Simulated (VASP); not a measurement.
# Pd (Pm-3m) in VASP: single point with PBEsol

Aim: the single point of Pd with PBEsol.

All numbers are computed with VASP 6.6.1; they aren't measurements. Logs are shortened: lines on timing, memory, paths and dates and some standing lists are left out, and cuts for length are marked.

## 1. The cell of the first run

It takes space group Pm-3m (No. 221, cubic). Conventional cell: a = 3.979 Å, b = 3.979 Å, c = 3.979 Å, α = 90.00°, β = 90.00°, γ = 90.00°. Pd (site symmetry 4/mmm) has 8 Pd at 2.81 Å within 3.7 Å.

This isn't the form of Pd at room conditions, which is fcc.

## 2. Single point, PBEsol

The input, INCAR:

```
  ALGO = Normal
  EDIFF = 1E-6
  ENCUT = 500
  GGA = PS
  GGA_COMPAT = False
  ISIF = 2
  ISMEAR = -1
  LASPH = True
  LCHARG = True
  LELF = True
  LREAL = False
  LVHAR = True
  LWAVE = False
  NBANDS = 22
  NELM = 120
  PREC = Accurate
  SIGMA = 0.1
```

The input, KPOINTS:

```
k-points
0
Gamma
  6 6 6
```

The input, POSCAR:

```
Pd
1.0
    3.9785712500      0.0000000000      0.0000000000
    0.0000000000      3.9785712500      0.0000000000
    0.0000000000      0.0000000000      3.9785712500
Pd
3
Direct
    0.5000000000      0.5000000000      0.0000000000
    0.5000000000      0.0000000000      0.5000000000
    0.0000000000      0.5000000000      0.5000000000
```

Potentials or basis: VASP PAW PBE potentials, release 64 (Pd).

Run with:

```console
$ cat potpaw_PBE.64/Pd/POTCAR > POTCAR
$ mpirun -np 1 vasp_std > vasp.out
```

OUTCAR:

```text
EDIFF = 1E-6
   ENCUT = 500
   GGA = PS
   ISIF = 2
   ISMEAR = -1
   LASPH = True
   LREAL = False
   NELM = 120
   PREC = Accurate

 ion  position               nearest neighbor table
   1  0.500  0.500  0.000-   2 2.81   3 2.81   2 2.81   3 2.81   2 2.81   2 2.81   3 2.81   3 2.81

   2  0.500  0.000  0.500-   1 2.81   3 2.81   1 2.81   1 2.81   3 2.81   1 2.81   3 2.81   3 2.81

   3  0.000  0.500  0.500-   1 2.81   2 2.81   1 2.81   2 2.81   1 2.81   2 2.81   1 2.81   2 2.81

  LATTYP: Found a simple cubic cell.
 ALAT       =     3.9785712500

  Lattice vectors:

 A1 = (   3.9785712500,   0.0000000000,   0.0000000000)
 A2 = (   0.0000000000,   3.9785712500,   0.0000000000)
 A3 = (   0.0000000000,   0.0000000000,   3.9785712500)

Analysis of symmetry for initial positions (statically):
=====================================================================
 Subroutine PRICEL returns:
 Original cell was already a primitive cell.

 Routine SETGRP: Setting up the symmetry group for a
 simple cubic supercell.

 Subroutine GETGRP returns: Found 48 space group operations
 (whereof 48 operations were pure point group operations)
 out of a pool of 48 trial point group operations.

The static configuration has the point symmetry O_h .

Analysis of symmetry for dynamics (positions and initial velocities):
=====================================================================
 Subroutine PRICEL returns:
 Original cell was already a primitive cell.

 Routine SETGRP: Setting up the symmetry group for a
 simple cubic supercell.

 Subroutine GETGRP returns: Found 48 space group operations
 (whereof 48 operations were pure point group operations)
 out of a pool of 48 trial point group operations.

The dynamic configuration has the point symmetry O_h .

 Subroutine INISYM returns: Found 48 space group operations
 (whereof 48 operations are pure point group operations),
 and found     1 'primitive' translations

----------------------------------------------------------------------------------------

                                     Primitive cell

  volume of cell :      62.9769

  direct lattice vectors                    reciprocal lattice vectors
[... 78 lines left out ...]
   ISPIN  =      1    spin polarized calculation?
   LNONCOLLINEAR =      F non collinear calculations
   LSORBIT =      F    spin-orbit coupling
   LASPH  =      T    aspherical Exc in radial PAW
   ENCUT  =  500.0 eV  36.75 Ry    6.06 a.u.   7.25  7.25  7.25*2*pi/ulx,y,z
   NELM   =    120;   NELMIN=  2; NELMDL= -5     # of ELM steps
   EDIFF  = 0.1E-05   stopping-criterion for ELM
   LREAL  =      F    real-space projection
   EDIFFG = 0.1E-04   stopping-criterion for IOM
   NSW    =      0    number of steps for IOM
   IBRION =     -1    ionic relax: 0-MD 1-quasi-New 2-CG
   NFREE  =      0    steps in history (QN), initial steepest desc. (CG)
   ISIF   =      2    stress and relaxation
   ISYM   =      2    0-nonsym 1-usesym 2-fastsym
   POTIM  = 0.5000    time-step for ionic-motion
   TEBEG  =    0.0;   TEEND  =   0.0 temperature during run
   PSTRESS=    0.0 pullay stress
   NELECT =      30.0000    total number of electrons
   NUPDOWN=      -1.0000    fix difference up-down
   EMIN   =  10.00;   EMAX   =-10.00  energy-range for DOS
   EFERMI =   0.00;   METHOD = LEGACY
   ISMEAR =    -1;   SIGMA  =   0.10  broadening in eV -4-tet -1-fermi 0-gaus
   EFERMI_NEDOS =   21; number of points for ismear=-14 and -15
   IALGO  =     38    algorithm
   IMIX   =      4    mixing-type and parameters
     AMIX     =   0.40;   BMIX     =  1.00
     AMIX_MAG =   1.60;   BMIX_MAG =  1.00
  volume/ion in A,a.u.               =      20.99       141.66
  Fermi-wavevector in a.u.,A,eV,Ry     =   1.278561  2.416130 22.241691  1.634718
  Thomas-Fermi vector in A             =   2.411097
   LORBIT       =      0    0 simple, 1 ext, 2 COOP (PROOUT), +10 PAW based schemes
   GGA     = PS    functional components
   LHFCALC =     F    Hartree Fock is set to
   AEXX    =    0.0000 exact exchange contribution
   IVDW    =     0    specifies the selected vdW correction
   LEPSILON=     F    determine dielectric tensor
   LRPA    =     F    only Hartree local field effects (RPA)
 non-spin polarized calculation
  energy-cutoff  :      500.00
  volume of cell :       62.98
 maximum number of plane-waves:      1628
 NGX is ok and might be reduce to    30
   NGX = 15   NGY = 15   NGZ = 15

 number of electron      29.9999980 magnetization

 Free energy of the ion-electron system (eV)
  ---------------------------------------------------
  ext. energy  EPLUGINS =         0.00000000
  ---------------------------------------------------
  free energy    TOTEN  =       -15.79460863 eV

  energy without entropy =      -15.65538421  energy(sigma->0) =      -15.72499642

 E-fermi :   4.8956     XC(G=0): -11.1096

 val. band max:        4.8759158826   @ k =   0.1667   0.0000   0.0000
 cond. band min:       4.9359707413   @ k =   0.1667   0.1667   0.0000
 fundamental gap:      0.0600548587
 Fermi energy:         4.8956400947

 k-point     1 :       0.0000    0.0000    0.0000
  band No.  band energies     occupation
      1      -0.6201      2.00000
      2       0.9810      2.00000
      3       1.2923      2.00000
      4       1.2923      2.00000
      5       1.2923      2.00000
      6       1.8100      2.00000
[... 489 lines left out ...]
     21      11.2096      0.00000
     22      11.2096      0.00000

------------------------ aborting loop because EDIFF is reached ----------------------------------------

  FORCE on cell =-STRESS in cart. coord.  units (eV):
  Direction    XX          YY          ZZ          XY          YZ          ZX
  --------------------------------------------------------------------------------------
  -------------------------------------------------------------------------------------
  Total       -6.9697751     -6.9697751     -6.9697751     -0.0000000      0.0000000     -0.0000000
  in kB     -177.3160006   -177.3160006   -177.3160006     -0.0000000      0.0000000     -0.0000000
  external PRESSURE =    -177.3160006 kB  Pullay stress =       0.0000000 kB

 VOLUME and BASIS-vectors are now :
 -----------------------------------------------------------------------------
  energy-cutoff  :      500.00
  volume of cell :       62.98
      direct lattice vectors                 reciprocal lattice vectors
     3.978571250  0.000000000  0.000000000     0.251346510  0.000000000  0.000000000
     0.000000000  3.978571250  0.000000000     0.000000000  0.251346510  0.000000000
     0.000000000  0.000000000  3.978571250     0.000000000  0.000000000  0.251346510

 POSITION                                       TOTAL-FORCE (eV/Angst)
 -----------------------------------------------------------------------------------
      1.98929      1.98929      0.00000         0.000000      0.000000      0.000000
      1.98929      0.00000      1.98929         0.000000      0.000000      0.000000
      0.00000      1.98929      1.98929         0.000000      0.000000      0.000000
 -----------------------------------------------------------------------------------
    total drift:                                0.000000      0.000000     -0.000000

  FREE ENERGIE OF THE ION-ELECTRON SYSTEM (eV)
  ---------------------------------------------------
  free  energy   TOTEN  =       -15.7946086350 eV

  energy  without entropy=      -15.6553842092  energy(sigma->0) =      -15.72499642
```

It took 41 s on 1 thread of Intel Xeon 8259CL, shared host; peak memory 0.17 GiB.

What came out:

```
Free energy            : -15.7946 eV
Pressure               : -17.7 GPa
Band gap on the k mesh : zero (bands 15 and 16 overlap by 0.82 eV)
```

Levels at points of the mesh, in eV from the Fermi level:
```
           k point  band 11  band 12  band 13  band 14  band 15  band 16  band 17  band 18  band 19  band 20
(0.00, 0.00, 0.00)    -0.38    -0.38     0.29     0.48     0.48     0.48     4.76     4.76     4.76     9.68
(0.50, 0.00, 0.00)    -1.05    -0.90    -0.90    -0.87    -0.75    -0.31     0.48     8.10     8.10    10.42
(0.50, 0.50, 0.00)    -1.33    -1.33    -1.29    -0.92    -0.52     0.48     2.69     2.98     2.98    11.68
(0.50, 0.50, 0.50)    -0.57    -0.57     0.25     0.25     0.25     1.33     3.04     3.04     3.04     6.31
```

Caveat: the cell stands under tension; the PAW data sets were made with another functional, which shifts forces and pressure a little.

The gap in the log of VASP goes by the Fermi energy; the results here count the filled bands.